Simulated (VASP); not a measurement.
# Ti3O (P6_3/mcm) in VASP: a series of runs, part 2 of 2

VASP 6.6.1.

## 3. Single point, r2SCAN

File POSCAR:

```
Ti3O
1.0
    5.1285676761      0.0000000000      0.0000000000
   -2.5642838381      4.4414698926      0.0000000000
    0.0000000000      0.0000000000      4.8541069878
Ti O
6 2
Direct
    0.0000000000      0.6717102443      0.7500000000
    0.0000000000      0.3282897557      0.2500000000
    0.6717102443      0.0000000000      0.7500000000
    0.6717102443      0.6717102443      0.2500000000
    0.3282897557      0.3282897557      0.7500000000
    0.3282897557      0.0000000000      0.2500000000
    0.0000000000      0.0000000000      0.5000000000
    0.0000000000      0.0000000000      0.0000000000
```

File INCAR.step1:

```
PREC = Accurate ; ENCUT = 660
ISMEAR = 0 ; SIGMA = 0.1
LREAL = F ; LASPH = T
NELM = 120 ; NBANDS = 52
GGA = PE ; ALGO = Normal
EDIFF = 1E-5 ; LWAVE = T
LCHARG = F ; GGA_COMPAT = F
KPAR = 4
```

File INCAR.step2:

```
PREC = Accurate ; ENCUT = 660
EDIFF = 1E-6 ; ISMEAR = 0
SIGMA = 0.1 ; LREAL = F
LASPH = T ; NELM = 120
ALGO = Normal ; ISIF = 2
LWAVE = F ; LCHARG = T
METAGGA = R2SCAN ; LMIXTAU = T
LVHAR = T ; NBANDS = 52
ISTART = 1 ; GGA_COMPAT = F
KPAR = 4
```

File KPOINTS:

```
regular mesh
0
Gamma
  12 12 8
```

Potentials or basis: VASP PAW PBE potentials, release 64 (Ti_sv, O).

The run is started by

```sh
$ cat potpaw_PBE.64/Ti_sv/POTCAR potpaw_PBE.64/O/POTCAR > POTCAR
$ cp INCAR.step1 INCAR
$ mpirun -np 4 vasp_std > vasp.out
$ cp INCAR.step2 INCAR
$ mpirun -np 4 vasp_std > vasp.out
```

OUTCAR:

```text
PREC = Accurate
   ENCUT = 660
   EDIFF = 1E-6
   ISMEAR = 0
   LREAL = F
   LASPH = T
   NELM = 120
   ISIF = 2
   METAGGA = R2SCAN
   ISTART = 1

 ion  position               nearest neighbor table
   1  0.000  0.672  0.750-   7 2.08   8 2.08   3 2.92   5 2.92
   2  0.000  0.328  0.250-   7 2.08   8 2.08   6 2.92   4 2.92
   3  0.672  0.000  0.750-   7 2.08   8 2.08   5 2.92   1 2.92
   4  0.672  0.672  0.250-   7 2.08   8 2.08   6 2.92   2 2.92
   5  0.328  0.328  0.750-   7 2.08   8 2.08   3 2.92   1 2.92
   6  0.328  0.000  0.250-   7 2.08   8 2.08   4 2.92   2 2.92
   7  0.000  0.000  0.500-   3 2.08   6 2.08   5 2.08   4 2.08   1 2.08   2 2.08
   8  0.000  0.000  0.000-   3 2.08   6 2.08   5 2.08   4 2.08   1 2.08   2 2.08

  LATTYP: Found a hexagonal cell.
 ALAT       =     5.1285676761
 C/A-ratio  =     0.9464839492

  Lattice vectors:

 A1 = (   5.1285676761,   0.0000000000,   0.0000000000)
 A2 = (  -2.5642838381,   4.4414698926,   0.0000000000)
 A3 = (   0.0000000000,   0.0000000000,   4.8541069878)

Analysis of symmetry for initial positions (statically):
=====================================================================
 Subroutine PRICEL returns:
 Original cell was already a primitive cell.

 Routine SETGRP: Setting up the symmetry group for a
 hexagonal supercell.

 Subroutine GETGRP returns: Found 24 space group operations
 (whereof 12 operations were pure point group operations)
 out of a pool of 24 trial point group operations.

The static configuration has the point symmetry D_3d.
 The point group associated with its full space group is D_6h.

Analysis of symmetry for dynamics (positions and initial velocities):
=====================================================================
 Subroutine PRICEL returns:
 Original cell was already a primitive cell.

 Routine SETGRP: Setting up the symmetry group for a
 hexagonal supercell.

 Subroutine GETGRP returns: Found 24 space group operations
 (whereof 12 operations were pure point group operations)
 out of a pool of 24 trial point group operations.

The dynamic configuration has the point symmetry D_3d.
 The point group associated with its full space group is D_6h.

 Subroutine INISYM returns: Found 24 space group operations
 (whereof 12 operations are pure point group operations),
 and found     1 'primitive' translations

----------------------------------------------------------------------------------------

                                     Primitive cell

  volume of cell :     110.5687

  direct lattice vectors                    reciprocal lattice vectors
     5.128567676  0.000000000  0.000000000     0.194986215  0.112575344  0.000000000
    -2.564283838  4.441469893  0.000000000     0.000000000  0.225150688  0.000000000
     0.000000000  0.000000000  4.854106988     0.000000000  0.000000000  0.206011116

  length of vectors
     5.128567676  5.128567676  4.854106988     0.225150688  0.225150688  0.206011116

  position of ions in fractional coordinates (direct lattice)
     0.000000000  0.671710244  0.750000000
     0.000000000  0.328289756  0.250000000
[... 40 lines left out ...]
 ===========================================

 Found     95 irreducible k-points:

 Following reciprocal coordinates:
            Coordinates               Weight
  0.000000  0.000000  0.000000      1.000000
  0.083333  0.000000  0.000000      6.000000
  0.166667 -0.000000  0.000000      6.000000
  0.250000 -0.000000  0.000000      6.000000
  0.333333  0.000000  0.000000      6.000000
  0.416667 -0.000000  0.000000      6.000000
[... 16 lines left out ...]
  0.250000 -0.000000  0.125000     12.000000
  0.333333  0.000000  0.125000     12.000000
 [... further k-points ...]
   k-points           NKPTS =     95   k-points in BZ     NKDIM =     95   number of bands    NBANDS=     52
   number of dos      NEDOS =    301   number of ions     NIONS =      8
   total plane-waves  NPLWV =  96768
   dimension x,y,z NGX =    48 NGY =   48 NGZ =   42
   dimension x,y,z NGXF=    96 NGYF=   96 NGZF=   84
   ions per type =               6   2
   NGX,Y,Z   is equivalent  to a cutoff of  15.56, 15.56, 14.38 a.u.
   NGXF,Y,Z  is equivalent  to a cutoff of  31.12, 31.12, 28.77 a.u.
 SYSTEM =  unknown system
   PREC   = accura    normal or accurate (medium, high low for compatibility)
   ISTART =      1    job   : 0-new  1-cont  2-samecut
   ICHARG =      0    charge: 1-file 2-atom 10-const
   ISPIN  =      1    spin polarized calculation?
   LNONCOLLINEAR =      F non collinear calculations
   LSORBIT =      F    spin-orbit coupling
   LASPH  =      T    aspherical Exc in radial PAW
   ENCUT  =  660.0 eV  48.51 Ry    6.96 a.u.  10.74 10.74 10.17*2*pi/ulx,y,z
   NELM   =    120;   NELMIN=  2; NELMDL=  0     # of ELM steps
   EDIFF  = 0.1E-05   stopping-criterion for ELM
   LREAL  =      F    real-space projection
   EDIFFG = 0.1E-04   stopping-criterion for IOM
   NSW    =      0    number of steps for IOM
   IBRION =     -1    ionic relax: 0-MD 1-quasi-New 2-CG
   NFREE  =      0    steps in history (QN), initial steepest desc. (CG)
   ISIF   =      2    stress and relaxation
   ISYM   =      2    0-nonsym 1-usesym 2-fastsym
   POTIM  = 0.5000    time-step for ionic-motion
   TEBEG  =    0.0;   TEEND  =   0.0 temperature during run
   PSTRESS=    0.0 pullay stress
   NELECT =      84.0000    total number of electrons
   NUPDOWN=      -1.0000    fix difference up-down
   EMIN   =  10.00;   EMAX   =-10.00  energy-range for DOS
   EFERMI =   0.00;   METHOD = LEGACY
   ISMEAR =     0;   SIGMA  =   0.10  broadening in eV -4-tet -1-fermi 0-gaus
   EFERMI_NEDOS =   21; number of points for ismear=-14 and -15
   IALGO  =     38    algorithm
   IMIX   =      4    mixing-type and parameters
     AMIX     =   0.40;   BMIX     =  1.00
     AMIX_MAG =   1.60;   BMIX_MAG =  1.00
  volume/ion in A,a.u.               =      13.82        93.27
  Fermi-wavevector in a.u.,A,eV,Ry     =   1.493793  2.822860 30.360295  2.231419
  Thomas-Fermi vector in A             =   2.606149
   LORBIT       =      0    0 simple, 1 ext, 2 COOP (PROOUT), +10 PAW based schemes
   METAGGA = R2SCAN    functional components
   LHFCALC =     F    Hartree Fock is set to
   AEXX    =    0.0000 exact exchange contribution
   IVDW    =     0    specifies the selected vdW correction
   LEPSILON=     F    determine dielectric tensor
   LRPA    =     F    only Hartree local field effects (RPA)
 non-spin polarized calculation
 Gauss-broadening in eV      SIGMA  =   0.10
  energy-cutoff  :      660.00
  volume of cell :      110.57
 maximum number of plane-waves:      4304
 NGX is ok and might be reduce to    48

 number of electron      84.0000000 magnetization

 Free energy of the ion-electron system (eV)
  ---------------------------------------------------
  ext. energy  EPLUGINS =         0.00000000
  ---------------------------------------------------
  free energy    TOTEN  =      -101.08014075 eV

  energy without entropy =     -101.05714484  energy(sigma->0) =     -101.06864279

 E-fermi :   9.1933     XC(G=0): -12.7720

 val. band max:        9.1633464322   @ k =   0.1667  -0.0000   0.0000
 cond. band min:       9.2093741710   @ k =   0.3333   0.2500   0.1250
 fundamental gap:      0.0460277388
 Fermi energy:         9.1933018886

 k-point     1 :       0.0000    0.0000    0.0000
  band No.  band energies     occupation
      1     -50.4697      2.00000
      2     -50.3638      2.00000
      3     -50.3394      2.00000
      4     -50.3394      2.00000
      5     -50.3309      2.00000
      6     -50.3309      2.00000
[... 1309 lines left out ...]
     51      10.9419      0.00000
     52      11.2025      0.00000

 [... further k-points ...]
[... 5 lines left out ...]
  --------------------------------------------------------------------------------------
  -------------------------------------------------------------------------------------
  Total        0.5939983      0.5939983      0.5915224     -0.0000000      0.0000000      0.0000000
  in kB        8.6072340      8.6072340      8.5713579     -0.0000000      0.0000000      0.0000000
  external PRESSURE =       8.5952753 kB  Pullay stress =       0.0000000 kB

 VOLUME and BASIS-vectors are now :
 -----------------------------------------------------------------------------
  energy-cutoff  :      660.00
  volume of cell :      110.57
      direct lattice vectors                 reciprocal lattice vectors
     5.128567676  0.000000000  0.000000000     0.194986215  0.112575344  0.000000000
    -2.564283838  4.441469893  0.000000000     0.000000000  0.225150688  0.000000000
     0.000000000  0.000000000  4.854106988     0.000000000  0.000000000  0.206011116

 POSITION                                       TOTAL-FORCE (eV/Angst)
 -----------------------------------------------------------------------------------
     -1.72246      2.98338      3.64058         0.057155     -0.098996      0.000000
     -0.84183      1.45809      1.21353        -0.057155      0.098996      0.000000
      3.44491      0.00000      3.64058        -0.114311      0.000000      0.000000
      1.72246      2.98338      1.21353        -0.057155     -0.098996     -0.000000
      0.84183      1.45809      3.64058         0.057155      0.098996     -0.000000
      1.68366      0.00000      1.21353         0.114311     -0.000000     -0.000000
      0.00000      0.00000      2.42705        -0.000000      0.000000      0.000000
      0.00000      0.00000      0.00000        -0.000000      0.000000      0.000000
 -----------------------------------------------------------------------------------
    total drift:                               -0.000000      0.000000     -0.000000

  FREE ENERGIE OF THE ION-ELECTRON SYSTEM (eV)
  ---------------------------------------------------
  free  energy   TOTEN  =      -101.0801407496 eV

  energy  without entropy=     -101.0571448359  energy(sigma->0) =     -101.06864279
```

It took 9.3 min on 4 MPI ranks of Intel Xeon 6975P-C (Granite Rapids), shared host; peak memory 0.73 GiB.

What came out:

```yaml
Free_energy: -101.0801 eV
Pressure: 0.9 GPa
Largest_force: 0.114 eV/Å
Band_gap_on_the_k_mesh: zero (bands 42 and 43 overlap by 0.77 eV)
```

Forces on the atoms (eV/Å):
```
Ti   0.057 -0.099  0.000
Ti  -0.057  0.099  0.000
Ti  -0.114  0.000  0.000
Ti  -0.057 -0.099  0.000
Ti   0.057  0.099  0.000
Ti   0.114  0.000  0.000
O    0.000  0.000  0.000
O    0.000  0.000  0.000
```

Caveat: the PAW data sets were made with another functional, which shifts forces and pressure a little.

The gap in the log of VASP goes by the Fermi energy; the results here count the filled bands.